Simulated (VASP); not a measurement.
# NaCu2S2 in VASP: a series of runs

The runs below take NaCu2S2 through single point, with r2SCAN.

Program: VASP 6.6.1. These are calculated values, not measurements. Logs are shortened: lines on timing, memory, paths and dates and some standing lists are left out, and cuts for length are marked.

## 1. The cell of the first run

The typed cell holds 5 atoms: a = 3.481 Å, b = 6.178 Å, c = 3.480 Å, α = 73.65°, β = 90.01°, γ = 106.33°.

## 2. Single point, r2SCAN, collinear spin, zero start

POSCAR

```
NaCu2S2
1.0
   -2.4613766824      2.4609849359      0.0008898498
    2.4595125822      0.0002816967      5.6675871592
    2.4606833336      2.4602950037     -0.0003678683
Na Cu S
1 2 2
Direct
    0.5008846901      0.0006636676      0.5006785041
    0.2508087968      0.5007251160      0.2505061485
    0.7506990998      0.5005648934      0.7505916557
    0.1248102170      0.2483402303      0.8766145340
    0.8767061674      0.7529270822      0.1244906488
```

INCAR.step1

```
PREC = Accurate ; ENCUT = 520
ISMEAR = -1 ; SIGMA = 0.0216
LREAL = F ; LASPH = T
NELM = 150 ; ISPIN = 2
MAGMOM = 0 0 0 0 0 ; LMAXMIX = 4
NBANDS = 32 ; ISYM = 0
GGA = PE ; ALGO = Normal
EDIFF = 1E-4 ; LWAVE = T
LCHARG = F
```

INCAR.step2

```
PREC = Accurate ; ENCUT = 520
EDIFF = 1E-6 ; ISMEAR = -1
SIGMA = 0.0216 ; LREAL = F
LASPH = T ; NELM = 150
ALGO = Normal ; ISIF = 2
LWAVE = F ; LCHARG = F
ISPIN = 2 ; MAGMOM = 0 0 0 0 0
LORBIT = 11 ; LMAXMIX = 4
METAGGA = R2SCAN ; LMIXTAU = T
NBANDS = 32 ; ISYM = 0
ISTART = 1
```

KPOINTS

```
regular mesh
0
Gamma
  5 5 5
```

Potentials or basis: VASP PAW PBE potentials, release 64 (Na_pv, Cu, S).

The run is started by

```bash
$ cat potpaw_PBE.64/Na_pv/POTCAR potpaw_PBE.64/Cu/POTCAR potpaw_PBE.64/S/POTCAR > POTCAR
$ cp INCAR.step1 INCAR
$ mpirun -np 1 vasp_std > vasp.out
$ cp INCAR.step2 INCAR
$ mpirun -np 1 vasp_std > vasp.out
```

OUTCAR:

```text
PREC = Accurate
   ENCUT = 520
   EDIFF = 1E-6
   ISMEAR = -1
   LREAL = F
   LASPH = T
   NELM = 150
   ISIF = 2
   ISPIN = 2
   LORBIT = 11
   METAGGA = R2SCAN
   ISYM = 0
   ISTART = 1

 ion  position               nearest neighbor table
   1  0.501  0.001  0.501-
   2  0.251  0.501  0.251-   5 2.25   5 2.25   4 2.25   4 2.25   3 2.46   3 2.46   3 2.46   3 2.46

   3  0.751  0.501  0.751-   4 2.25   4 2.25   5 2.25   5 2.25   2 2.46   2 2.46   2 2.46   2 2.46

   4  0.125  0.248  0.877-   3 2.25   3 2.25   2 2.25   2 2.25
   5  0.877  0.753  0.124-   2 2.25   2 2.25   3 2.25   3 2.25

IMPORTANT INFORMATION: All symmetrisations will be switched off!
NOSYMM: (Re-)initialisation of all symmetry stuff for point group C_1.

----------------------------------------------------------------------------------------

                                     Primitive cell

  volume of cell :      68.6501

  direct lattice vectors                    reciprocal lattice vectors
    -2.461376682  2.460984936  0.000889850    -0.203115968  0.203161206  0.088134339
     2.459512582  0.000281697  5.667587159     0.000045078 -0.000018706  0.176422366
     2.460683334  2.460295004 -0.000367868     0.203172922  0.203237148 -0.088179254

  length of vectors
     3.480635405  6.178247845  3.479657183     0.300496645  0.176422373  0.300599659

  position of ions in fractional coordinates (direct lattice)
     0.500884690  0.000663668  0.500678504
     0.250808797  0.500725116  0.250506149
     0.750699100  0.500564893  0.750591656
     0.124810217  0.248340230  0.876614534
     0.876706167  0.752927082  0.124490649

  ion indices of the primitive-cell ions
   primitive index   ion index
                 1           1
                 2           2
                 3           3
                 4           4
                 5           5

----------------------------------------------------------------------------------------

 KPOINTS: regular mesh

Automatic generation of k-mesh.
 Grid dimensions read from file:
 generate k-points for:    5    5    5

 Generating k-lattice:

  Cartesian coordinates                     Fractional coordinates (reciprocal lattice)
    -0.040623194  0.040632241  0.017626868     0.200000000 -0.000000000 -0.000000000
     0.000009016 -0.000003741  0.035284473     0.000000000  0.200000000  0.000000000
     0.040634584  0.040647430 -0.017635851     0.000000000  0.000000000  0.200000000

  Length of vectors
     0.060099329  0.035284475  0.060119932

  Shift w.r.t. Gamma in fractional coordinates (k-lattice)
     0.000000000  0.000000000  0.000000000

 Subroutine IBZKPT returns following result:
 ===========================================

 Found     63 irreducible k-points:

 Following reciprocal coordinates:
            Coordinates               Weight
  0.000000  0.000000  0.000000      1.000000
  0.200000 -0.000000  0.000000      2.000000
  0.400000  0.000000  0.000000      2.000000
  0.000000  0.200000 -0.000000      2.000000
  0.200000  0.200000 -0.000000      2.000000
  0.400000  0.200000  0.000000      2.000000
[... 16 lines left out ...]
 -0.200000  0.200000  0.200000      2.000000
 -0.000000  0.400000  0.200000      2.000000
 [... further k-points ...]
   k-points           NKPTS =     63   k-points in BZ     NKDIM =     63   number of bands    NBANDS=     32
   number of dos      NEDOS =    301   number of ions     NIONS =      5
   total plane-waves  NPLWV =  37632
   dimension x,y,z NGX =    28 NGY =   48 NGZ =   28
   dimension x,y,z NGXF=    56 NGYF=   96 NGZF=   56
   ions per type =               1   2   2
   NGX,Y,Z   is equivalent  to a cutoff of  13.37, 12.92, 13.38 a.u.
   NGXF,Y,Z  is equivalent  to a cutoff of  26.75, 25.83, 26.75 a.u.
 SYSTEM =  unknown system
   PREC   = accura    normal or accurate (medium, high low for compatibility)
   ISTART =      1    job   : 0-new  1-cont  2-samecut
   ICHARG =      0    charge: 1-file 2-atom 10-const
   ISPIN  =      2    spin polarized calculation?
   LNONCOLLINEAR =      F non collinear calculations
   LSORBIT =      F    spin-orbit coupling
   LASPH  =      T    aspherical Exc in radial PAW
   ENCUT  =  520.0 eV  38.22 Ry    6.18 a.u.   6.47 11.49  6.47*2*pi/ulx,y,z
   NELM   =    150;   NELMIN=  2; NELMDL=  0     # of ELM steps
   EDIFF  = 0.1E-05   stopping-criterion for ELM
   LREAL  =      F    real-space projection
   EDIFFG = 0.1E-04   stopping-criterion for IOM
   NSW    =      0    number of steps for IOM
   IBRION =     -1    ionic relax: 0-MD 1-quasi-New 2-CG
   NFREE  =      0    steps in history (QN), initial steepest desc. (CG)
   ISIF   =      2    stress and relaxation
   ISYM   =      0    0-nonsym 1-usesym 2-fastsym
   POTIM  = 0.5000    time-step for ionic-motion
   TEBEG  =    0.0;   TEEND  =   0.0 temperature during run
   PSTRESS=    0.0 pullay stress
   NELECT =      41.0000    total number of electrons
   NUPDOWN=      -1.0000    fix difference up-down
   EMIN   =  10.00;   EMAX   =-10.00  energy-range for DOS
   EFERMI =   0.00;   METHOD = LEGACY
   ISMEAR =    -1;   SIGMA  =   0.02  broadening in eV -4-tet -1-fermi 0-gaus
   EFERMI_NEDOS =   21; number of points for ismear=-14 and -15
   IALGO  =     38    algorithm
   IMIX   =      4    mixing-type and parameters
     AMIX     =   0.40;   BMIX     =  1.00
     AMIX_MAG =   1.60;   BMIX_MAG =  1.00
  volume/ion in A,a.u.               =      13.73        92.65
  Fermi-wavevector in a.u.,A,eV,Ry     =   1.378655  2.605281 25.860461  1.900690
  Thomas-Fermi vector in A             =   2.503697
   LORBIT       =     11    0 simple, 1 ext, 2 COOP (PROOUT), +10 PAW based schemes
   METAGGA = R2SCAN    functional components
   LHFCALC =     F    Hartree Fock is set to
   AEXX    =    0.0000 exact exchange contribution
   IVDW    =     0    specifies the selected vdW correction
   LEPSILON=     F    determine dielectric tensor
   LRPA    =     F    only Hartree local field effects (RPA)
 spin polarized calculation
  energy-cutoff  :      520.00
  volume of cell :       68.65
 maximum number of plane-waves:      1897
 NGX is ok and might be reduce to    28
   NGX = 13   NGY = 23   NGZ = 13

 number of electron      40.9999971 magnetization      -0.0000001

 number of electron      40.9999971 magnetization       0.0000000

 Free energy of the ion-electron system (eV)
  ---------------------------------------------------
  ext. energy  EPLUGINS =         0.00000000
  ---------------------------------------------------
  free energy    TOTEN  =       -43.36458680 eV

  energy without entropy =      -43.36068072  energy(sigma->0) =      -43.36263376

 E-fermi :   6.8290     XC(G=0): -11.8383

 val. band max:        6.8128309948   @ k =   0.2000  -0.0000   0.0000
 cond. band min:       6.8756232862   @ k =  -0.4000   0.2000  -0.0000
 fundamental gap:      0.0627922913
 Fermi energy:         6.8290328544

 spin component 1

 k-point     1 :       0.0000    0.0000    0.0000
  band No.  band energies     occupation
      1     -17.9566      1.00000
      2     -17.9243      1.00000
      3     -17.9240      1.00000
      4      -8.9963      1.00000
      5      -7.2131      1.00000
      6      -1.0314      1.00000
[... 24 lines left out ...]
     31      17.8434      0.00000
     32      19.5661      0.00000

 k-point     2 :       0.2000   -0.0000    0.0000
  band No.  band energies     occupation
      1     -17.9534      1.00000
      2     -17.9421      1.00000
      3     -17.9223      1.00000
      4      -8.6896      1.00000
      5      -7.1833      1.00000
      6      -0.6453      1.00000
[... 24 lines left out ...]
     31      18.8422      0.00000
     32      19.0364      0.00000
[... 733 lines left out ...]
     31      16.8317      0.00000
     32      17.8011      0.00000

 k-point    24 :      -0.0000    0.4000    0.2000
  band No.  band energies     occupation
      1     -17.9539      1.00000
      2     -17.9422      1.00000
      3     -17.9223      1.00000
      4      -8.4661      1.00000
      5      -7.5346      1.00000
      6      -0.1891      1.00000
[... 24 lines left out ...]
     31      18.5237      0.00000
     32      18.8166      0.00000

 [... further k-points ...]

 spin component 2

 k-point     1 :       0.0000    0.0000    0.0000
  band No.  band energies     occupation
      1     -17.9566      1.00000
      2     -17.9243      1.00000
      3     -17.9240      1.00000
      4      -8.9963      1.00000
      5      -7.2131      1.00000
      6      -1.0314      1.00000
[... 24 lines left out ...]
     31      17.8434      0.00000
     32      19.5661      0.00000

 k-point     2 :       0.2000   -0.0000    0.0000
  band No.  band energies     occupation
      1     -17.9534      1.00000
      2     -17.9421      1.00000
      3     -17.9223      1.00000
      4      -8.6896      1.00000
      5      -7.1833      1.00000
      6      -0.6453      1.00000
[... 24 lines left out ...]
     31      18.8422      0.00000
     32      19.0364      0.00000
[... 733 lines left out ...]
     31      16.8317      0.00000
     32      17.8011      0.00000

 k-point    24 :      -0.0000    0.4000    0.2000
  band No.  band energies     occupation
      1     -17.9539      1.00000
      2     -17.9422      1.00000
      3     -17.9223      1.00000
      4      -8.4661      1.00000
      5      -7.5346      1.00000
      6      -0.1891      1.00000
[... 24 lines left out ...]
     31      18.5237      0.00000
     32      18.8166      0.00000

 [... further k-points ...]

------------------------ aborting loop because EDIFF is reached ----------------------------------------

  FORCE on cell =-STRESS in cart. coord.  units (eV):
  Direction    XX          YY          ZZ          XY          YZ          ZX
  --------------------------------------------------------------------------------------
  -------------------------------------------------------------------------------------
  Total        8.5070980      8.5058923      8.4303077     -0.0001335     -0.0022540      0.0032984
  in kB      198.5412211    198.5130821    196.7490672     -0.0031159     -0.0526044      0.0769788
  external PRESSURE =     197.9344568 kB  Pullay stress =       0.0000000 kB

 VOLUME and BASIS-vectors are now :
 -----------------------------------------------------------------------------
  energy-cutoff  :      520.00
  volume of cell :       68.65
      direct lattice vectors                 reciprocal lattice vectors
    -2.461376682  2.460984936  0.000889850    -0.203115968  0.203161206  0.088134339
     2.459512582  0.000281697  5.667587159     0.000045078 -0.000018706  0.176422366
     2.460683334  2.460295004 -0.000367868     0.203172922  0.203237148 -0.088179254

 POSITION                                       TOTAL-FORCE (eV/Angst)
 -----------------------------------------------------------------------------------
      0.00078      2.46449      0.00402        -0.004108      0.012736      0.012916
      1.23062      1.23370      2.83803         0.001366     -0.012102     -0.001923
      1.23036      3.69428      2.83739         0.000596      0.006667     -0.003343
      2.46066      2.46396      1.40728         0.000658     -0.003595     -0.013520
      0.00026      2.46406      4.26801         0.001487     -0.003706      0.005870
 -----------------------------------------------------------------------------------
    total drift:                               -0.003763      0.024006      0.023062

  FREE ENERGIE OF THE ION-ELECTRON SYSTEM (eV)
  ---------------------------------------------------
  free  energy   TOTEN  =       -43.3645867967 eV

  energy  without entropy=      -43.3606807162  energy(sigma->0) =      -43.36263376

 total charge

# of ion       s       p       d       tot
------------------------------------------
    1        0.051   5.993   0.000   6.044
    2        0.441   0.555   9.267  10.263
    3        0.441   0.555   9.267  10.263
    4        1.331   2.437   0.000   3.768
    5        1.331   2.437   0.000   3.768
--------------------------------------------------
tot          3.595  11.977  18.533  34.106

 magnetization (x)

# of ion       s       p       d       tot
------------------------------------------
    1        0.000  -0.000   0.000  -0.000
    2       -0.000  -0.000  -0.000  -0.000
    3       -0.000  -0.000  -0.000  -0.000
    4        0.000   0.000   0.000   0.000
    5        0.000  -0.000   0.000  -0.000
--------------------------------------------------
tot         -0.000  -0.000  -0.000  -0.000
```

It took 7.8 min on 1 thread of Intel Xeon 6975P-C (Granite Rapids), shared host; peak memory 0.37 GiB.

What came out:

```
Free energy                                           : -43.3646 eV
Pressure                                              : 19.8 GPa
Largest force                                         : 0.019 eV/Å
Net moment                                            : 0.00 μB per cell
Valence electrons inside the program's atomic spheres : Na 6.04; Cu 10.26; S 3.77
```

Forces in eV/Å, atoms in the order of the input:
```
Na  -0.004  0.013  0.013
Cu   0.001 -0.012 -0.002
Cu   0.001  0.007 -0.003
S    0.001 -0.004 -0.014
S    0.001 -0.004  0.006
```

Levels at points of the mesh, in eV from the Fermi level:
Spin up:
```tsv
k point	band 17	band 18	band 19	band 20	band 21	band 22	band 23	band 24	band 25	band 26
(0.00, 0.00, 0.00)	-1.75	-1.65	-0.05	-0.05	0.55	2.87	4.76	4.84	5.79	8.04
```
Spin down:
```tsv
k point	band 18	band 19	band 20	band 21	band 22	band 23	band 24	band 25
(0.00, 0.00, 0.00)	-1.65	-0.05	-0.05	0.55	2.87	4.76	4.84	5.79
```

Caveat: the k points lie up to 0.38 Å⁻¹ apart; the PAW data sets were made with another functional, which shifts forces and pressure a little. With open d or f shells a metallic result of r2SCAN can be an artefact of self-interaction; +U or a hybrid may open a gap.

## 3. Single point, r2SCAN, collinear spin, zero start

This run uses another cell than the first one, of 17.13 Å³/atom.

POSCAR

```
NaCu2S2
1.0
   -2.6042856500      2.6171826200      0.0000000000
    2.6042856500      0.0000000000      6.2840955500
    2.6042856500      2.6171826200      0.0000000000
Na Cu S
1 2 2
Direct
    0.5000000000      0.0000000000      0.5000000000
    0.2500000000      0.5000000000      0.2500000000
    0.7500000000      0.5000000000      0.7500000000
    0.1428000000      0.2856000000      0.8572000000
    0.8572000000      0.7144000000      0.1428000000
```

INCAR.step1

```
SYSTEM = NaCu2S2
ALGO = Normal
EDIFF = 1E-4
ENCUT = 520
GGA = PE
ISMEAR = -1
ISPIN = 2
ISYM = 0
LASPH = .TRUE.
LCHARG = .FALSE.
LMAXMIX = 4
LREAL = .FALSE.
LWAVE = .TRUE.
MAGMOM = 0 0 0 0 0
NBANDS = 32
NELM = 150
PREC = Accurate
SIGMA = 0.0216
```

INCAR.step2

```
SYSTEM = NaCu2S2
ALGO = Normal
EDIFF = 1E-6
ENCUT = 520
ISIF = 2
ISMEAR = -1
ISPIN = 2
ISTART = 1
ISYM = 0
LASPH = .TRUE.
LCHARG = .TRUE.
LELF = .TRUE.
LMAXMIX = 4
LMIXTAU = .TRUE.
LORBIT = 11
LREAL = .FALSE.
LVHAR = .TRUE.
LWAVE = .FALSE.
MAGMOM = 0 0 0 0 0
METAGGA = R2SCAN
NBANDS = 32
NELM = 150
PREC = Accurate
SIGMA = 0.0216
```

KPOINTS

```
k-points
0
G
  5 5 5
  0 0 0
```

Potentials or basis: VASP PAW PBE potentials, release 64 (Na_pv, Cu, S).

The run is started by

```bash
$ cat potpaw_PBE.64/Na_pv/POTCAR potpaw_PBE.64/Cu/POTCAR potpaw_PBE.64/S/POTCAR > POTCAR
$ cp INCAR.step1 INCAR
$ mpirun -np 1 vasp_std > vasp.out
$ cp INCAR.step2 INCAR
$ mpirun -np 1 vasp_std > vasp.out
```

It took 13 min on 1 thread of Intel Xeon Platinum 8488C (Sapphire Rapids), shared host; peak memory 0.42 GiB.

It converged, with:

- Free energy: -44.2035 eV
- Pressure: 3.2 GPa
- Largest force: 0.808 eV/Å
- Net moment: 0.00 μB per cell
- Valence electrons inside the program's atomic spheres: Na 6.00; Cu 10.12; S 3.72

Forces on the atoms (eV/Å):
```
Na   0.000  0.000  0.000
Cu   0.000 -0.011  0.000
Cu   0.000  0.011  0.000
S    0.000  0.000 -0.808
S    0.000  0.000  0.808
```

Stress tensor (GPa, compression positive):
```
3.28 0.00 0.03
0.00 3.09 0.00
0.03 0.00 3.14
```

Levels at points of the mesh, in eV from the Fermi level:
Spin up:
```csv
k point,band 19,band 20,band 21,band 22,band 23,band 24
"(0.00, 0.00, 0.00)",0.24,0.38,0.38,2.14,4.07,5.02
```
Spin down:
```
           k point  band 17  band 18  band 19  band 20  band 21  band 22  band 23  band 24  band 25  band 26
(0.00, 0.00, 0.00)    -1.57    -1.52     0.24     0.38     0.38     2.14     4.07     5.02     5.49     7.76
```

Caveat: the cell stands under pressure; the PAW data sets were made with another functional, which shifts forces and pressure a little. With open d or f shells a metallic result of r2SCAN can be an artefact of self-interaction; +U or a hybrid may open a gap.
